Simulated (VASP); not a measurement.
# Tl3F2 (R-3m) in VASP: a series of runs, part 2 of 2

VASP 6.6.1. Earlier steps stand in the parts before.

## 3. Single point, PBE

This run uses another cell than the first one, of 22.01 Å³/atom.

Contents of INCAR:

```
SYSTEM = Tl3F2
PREC = Accurate
ENCUT = 520
EDIFF = 1E-6
ISMEAR = 0
SIGMA = 0.1
LREAL = .FALSE.
LASPH = .TRUE.
NELM = 100
ALGO = Normal
ISIF = 2
LWAVE = .FALSE.
LCHARG = .FALSE.
GGA = PE
NBANDS = 34
```

Contents of KPOINTS:

```
regular mesh
0
G
  6 6 6
  0 0 0
```

Contents of POSCAR:

```
Tl3F2
1.0
    1.8993743611      1.0966042986      8.8045636319
   -1.8993743611      1.0966042986      8.8045636319
    0.0000000000     -2.1932085973      8.8045636319
Tl F
3 2
Direct
    0.0000000000      0.0000000000      0.0000000000
    0.2095000000      0.2095000000      0.2095000000
    0.7905000000      0.7905000000      0.7905000000
    0.4000000000      0.4000000000      0.4000000000
    0.6000000000      0.6000000000      0.6000000000
```

Potentials or basis: VASP PAW PBE potentials, release 64 (Tl_d, F).

Started as:

```sh
$ cat potpaw_PBE.64/Tl_d/POTCAR potpaw_PBE.64/F/POTCAR > POTCAR
$ mpirun -np 1 vasp_std > vasp.out
```

OUTCAR:

```text
SYSTEM = Tl3F2
   PREC = Accurate
   ENCUT = 520
   EDIFF = 1E-6
   ISMEAR = 0
   LREAL = .FALSE.
   LASPH = .TRUE.
   NELM = 100
   ISIF = 2
   GGA = PE

 ion  position               nearest neighbor table
   1  0.000  0.000  0.000-   5 2.81   4 2.81   5 2.81   5 2.81   4 2.81   4 2.81   2 3.94   3 3.94
                             2 3.94   3 3.94   2 3.94   3 3.94
   2  0.209  0.209  0.209-   5 2.66   5 2.66   5 2.66   3 3.15   3 3.15   3 3.15   1 3.94   1 3.94
                             1 3.94
   3  0.791  0.791  0.791-   4 2.66   4 2.66   4 2.66   2 3.15   2 3.15   2 3.15   1 3.94   1 3.94
[... 1097 lines left out ...]
  -------------------------------------------------------------------------------------
  Total        2.3532981      2.3532981      4.8299190      0.0000000     -0.0000000     -0.0000000
  in kB       34.2663555     34.2663555     70.3284153      0.0000000     -0.0000000     -0.0000000
  external PRESSURE =      46.2870421 kB  Pullay stress =       0.0000000 kB

 VOLUME and BASIS-vectors are now :
 -----------------------------------------------------------------------------
  energy-cutoff  :      520.00
  volume of cell :      110.03
      direct lattice vectors                 reciprocal lattice vectors
     1.899374361  1.096604299  8.804563632     0.263244577  0.151984327  0.037859154
    -1.899374361  1.096604299  8.804563632    -0.263244577  0.151984327  0.037859154
     0.000000000 -2.193208597  8.804563632     0.000000000 -0.303968655  0.037859154

 POSITION                                       TOTAL-FORCE (eV/Angst)
 -----------------------------------------------------------------------------------
      0.00000      0.00000      0.00000         0.000000     -0.000000     -0.000000
      0.00000     -0.00000      5.53367         0.000000     -0.000000      0.527744
      0.00000     -0.00000     20.88002         0.000000      0.000000     -0.527744
      0.00000     -0.00000     10.56548         0.000000      0.000000     -0.414653
      0.00000     -0.00000     15.84821         0.000000     -0.000000      0.414653
 -----------------------------------------------------------------------------------
    total drift:                                0.000000      0.000000      0.000000

  FREE ENERGIE OF THE ION-ELECTRON SYSTEM (eV)
  ---------------------------------------------------
  free  energy   TOTEN  =       -16.1355196936 eV

  energy  without entropy=      -16.1195279895  energy(sigma->0) =      -16.12752384
```

Wall time 4.7 min (1 thread of Intel Xeon 6975P-C (Granite Rapids), shared host); peak memory 0.66 GiB.

Results:

| Item | Value |
| --- | --- |
| Free energy | -16.1355 eV |
| Pressure | 4.6 GPa |
| Largest force | 0.528 eV/Å |
| Band gap on the k mesh | zero (an odd number of electrons rules out a gap without spin polarisation) |

Forces in eV/Å, atoms in the order of the input:
```
Tl   0.000  0.000  0.000
Tl   0.000  0.000  0.528
Tl   0.000  0.000 -0.528
F    0.000  0.000 -0.415
F    0.000  0.000  0.415
```

Stress tensor (GPa, compression positive):
```
3.43 0.00 0.00
0.00 3.43 0.00
0.00 0.00 7.03
```

Levels at points of the mesh, in eV from the Fermi level:
```
           k point  band 23  band 24  band 25  band 26  band 27  band 28  band 29  band 30
(0.00, 0.00, 0.00)    -4.64    -4.64    -3.72    -3.64     1.78     2.44     5.66     5.66
(0.50, 0.00, 0.00)    -4.81    -4.81    -3.63    -3.06    -0.28     0.75     0.96     3.25
(0.50, 0.50, 0.00)    -4.74    -4.48    -4.43    -2.64    -0.31    -0.18     1.98     3.25
(0.50, 0.50, 0.50)    -4.69    -4.62    -4.62    -2.19    -0.34     5.42     5.42     5.57
```

Caveat: the cell stands under pressure; spin-orbit coupling is left out, which moves the levels of the heavy elements.

## 4. Single point, PBE

Contents of INCAR:

```
SYSTEM = Tl3F2
ALGO = Normal ; EDIFF = 1E-7
ENCUT = 520 ; GGA = PE
ISIF = 2 ; ISMEAR = 0
LASPH = .TRUE. ; LCHARG = .FALSE.
LREAL = .FALSE. ; LWAVE = .FALSE.
NBANDS = 34 ; NELM = 60
PREC = Accurate ; SIGMA = 0.1
```

Contents of KPOINTS:

```
k-points
0
G
  6 6 6
  0 0 0
```

Contents of POSCAR:

```
Tl3F2
1.0
    1.8382660891      1.0613234213     10.2950495783
   -1.8382660891      1.0613234213     10.2950495783
    0.0000000000     -2.1226468428     10.2950495783
Tl F
3 2
Direct
    0.0000000000      0.0000000000      0.0000000000
    0.2157955632      0.2157955632      0.2157955632
    0.7842044368      0.7842044368      0.7842044368
    0.3927364304      0.3927364304      0.3927364304
    0.6072635696      0.6072635696      0.6072635696
```

Started as:

```sh
$ cat potpaw_PBE.64/Tl_d/POTCAR potpaw_PBE.64/F/POTCAR > POTCAR
$ mpirun -np 1 vasp_std > vasp.out
```

It took 7.6 min on 1 thread of Intel Xeon 6975P-C (Granite Rapids), shared host; peak memory 0.93 GiB.

It converged, with:

| Property | Result |
| --- | --- |
| Free energy | -16.6306 eV |
| Pressure | -0.2 GPa |
| Largest force | 0.037 eV/Å |
| Band gap on the k mesh | zero (an odd number of electrons rules out a gap without spin polarisation) |

Forces on the atoms (eV/Å):
```
Tl   0.000  0.000  0.000
Tl   0.000  0.000 -0.037
Tl   0.000  0.000  0.037
F    0.000  0.000 -0.006
F    0.000  0.000  0.006
```

Stress tensor (GPa, compression positive):
```
-0.24  0.00  0.00
 0.00 -0.24  0.00
 0.00  0.00 -0.02
```

Levels at points of the mesh, in eV from the Fermi level:
| k point | band 23 | band 24 | band 25 | band 26 | band 27 | band 28 | band 29 | band 30 |
| --- | --- | --- | --- | --- | --- | --- | --- | --- |
| (0.00, 0.00, 0.00) | -4.19 | -4.19 | -4.04 | -3.57 | 0.67 | 1.64 | 6.71 | 7.09 |
| (0.50, 0.00, 0.00) | -4.50 | -4.32 | -3.64 | -2.75 | -1.00 | 0.08 | 0.75 | 3.26 |
| (0.50, 0.50, 0.00) | -4.46 | -4.31 | -4.19 | -2.50 | -0.81 | -0.53 | 1.20 | 3.29 |
| (0.50, 0.50, 0.50) | -4.28 | -4.19 | -4.19 | -2.80 | -0.51 | 3.91 | 4.39 | 6.90 |

Caveat: spin-orbit coupling is left out, which moves the levels of the heavy elements.

## 5. Relaxation of cell and atoms, PBE

This run uses another cell than the first one, of 22.01 Å³/atom.

Contents of INCAR:

```
  PREC = Accurate
  ENCUT = 600
  EDIFF = 1E-6
  ISMEAR = 0
  SIGMA = 0.1
  LREAL = F
  LASPH = T
  NELM = 80
  ALGO = Normal
  ISIF = 3
  LWAVE = F
  LCHARG = F
  GGA = PE
  IBRION = 2
  NSW = 90
  EDIFFG = -0.04
```

Contents of KPOINTS:

```
Automatic mesh
0
Gamma
  6 6 6
```

Contents of POSCAR:

```
Tl3F2
1.0
    1.8993743611      1.0966042986      8.8045636319
   -1.8993743611      1.0966042986      8.8045636319
    0.0000000000     -2.1932085973      8.8045636319
Tl F
3 2
Direct
    0.0000000000      0.0000000000      0.0000000000
    0.2095000000      0.2095000000      0.2095000000
    0.7905000000      0.7905000000      0.7905000000
    0.4000000000      0.4000000000      0.4000000000
    0.6000000000      0.6000000000      0.6000000000
```

Started as:

```sh
$ cat potpaw_PBE.64/Tl_d/POTCAR potpaw_PBE.64/F/POTCAR > POTCAR
$ mpirun -np 1 vasp_std > vasp.out
```

Wall time 34 min (1 thread of Intel Xeon 6975P-C (Granite Rapids), shared host); peak memory 0.86 GiB.

The run converged. Its results:

```
Free energy                           : -16.6182 eV
Relaxed volume                        : 23.66 Å³/atom
Relaxed cell                          : a = 10.476 Å, b = 10.476 Å, c = 10.476 Å, α = 20.06°, β = 20.06°, γ = 20.06°
Space group after relaxing (to 0.1 Å) : R-3m (No. 166)
Energy gained by relaxing             : 95.9 meV/atom
Ionic steps                           : 10
Pressure after relaxing               : 0.2 GPa
Largest force after relaxing          : 0.020 eV/Å
Band gap on the k mesh                : zero (an odd number of electrons rules out a gap without spin polarisation)
```

Forces in eV/Å, atoms in the order of the input:
```
Tl   0.000  0.000  0.000
Tl   0.000  0.000 -0.020
Tl   0.000  0.000  0.020
F    0.000  0.000  0.018
F    0.000  0.000 -0.018
```

Step by step:
```tsv
step	energy change (eV)	largest force (eV/Å)	pressure (GPa)	volume (Å³)
1	0.0000	0.5282	4.62	110.03
2	-0.2376	0.3636	0.74	120.44
3	-0.2682	0.3122	-0.83	126.92
4	-0.3165	0.2897	-0.78	126.08
5	-0.4250	0.2277	-0.55	123.37
6	-0.4372	0.2771	0.75	117.15
7	-0.4700	0.1674	-0.01	120.22
8	-0.4783	0.0669	-0.16	120.03
9	-0.4793	0.0155	-0.23	119.94
10	-0.4796	0.0197	0.22	118.31
```

Final structure:
```
CELL_PARAMETERS angstrom
1.82434 1.05329 10.26160
-1.82434 1.05329 10.26160
0.00000 -2.10657 10.26160
ATOMIC_POSITIONS crystal
Tl 0.00000 0.00000 0.00000
Tl 0.21535 0.21535 0.21535
Tl 0.78465 0.78465 0.78465
F 0.39279 0.39279 0.39279
F 0.60721 0.60721 0.60721
```

Levels at points of the mesh, in eV from the Fermi level:
| k point | band 24 | band 25 | band 26 | band 27 | band 28 | band 29 |
| --- | --- | --- | --- | --- | --- | --- |
| (0.00, 0.00, 0.00) | -4.20 | -4.04 | -3.58 | 0.71 | 1.71 | 6.83 |
| (0.50, 0.00, 0.00) | -4.33 | -3.62 | -2.70 | -1.03 | 0.08 | 0.77 |
| (0.50, 0.50, 0.00) | -4.32 | -4.21 | -2.45 | -0.83 | -0.53 | 1.22 |
| (0.50, 0.50, 0.50) | -4.20 | -4.20 | -2.77 | -0.49 | 3.97 | 4.50 |

Caveat: a cell axis changed by over 15 % at a fixed basis, so the end point is rough; spin-orbit coupling is left out, which moves the levels of the heavy elements.

## 6. The runs side by side

```csv
task,cell,k mesh,cutoff (eV),gap on the mesh (eV),pressure (GPa),relaxed volume (Å³/atom),largest force (eV/Å)
relaxation of cell and atoms,"relaxed from a = 10.512 Å, angles 20.1°, 5 atoms, atomic positions A",12 × 12 × 12,600,none,0.0,24.00,0.01
single point,"a = 9.074 Å, angles 24.2°, 5 atoms, atomic positions B",6 × 6 × 6,520,none,4.6,-,0.53
single point,"a = 10.512 Å, angles 20.1°, 5 atoms, atomic positions A",6 × 6 × 6,520,none,-0.2,-,0.04
relaxation of cell and atoms,"relaxed from a = 9.074 Å, angles 24.2°, 5 atoms, atomic positions B",6 × 6 × 6,600,none,0.2,23.66,0.02
```

Alike in all rows: level PBE; potentials or basis VASP PAW PBE potentials, release 64 (Tl_d, F); no spin polarisation; smearing gaussian 0.1 eV.

Caveats: spin-orbit coupling is left out, which moves the levels of the heavy elements; the cell stands under pressure (at least some runs); a cell axis changed by over 15 % at a fixed basis, so the end point is rough (at least some runs).

Absolute energies hang on the potentials; compare differences alone.
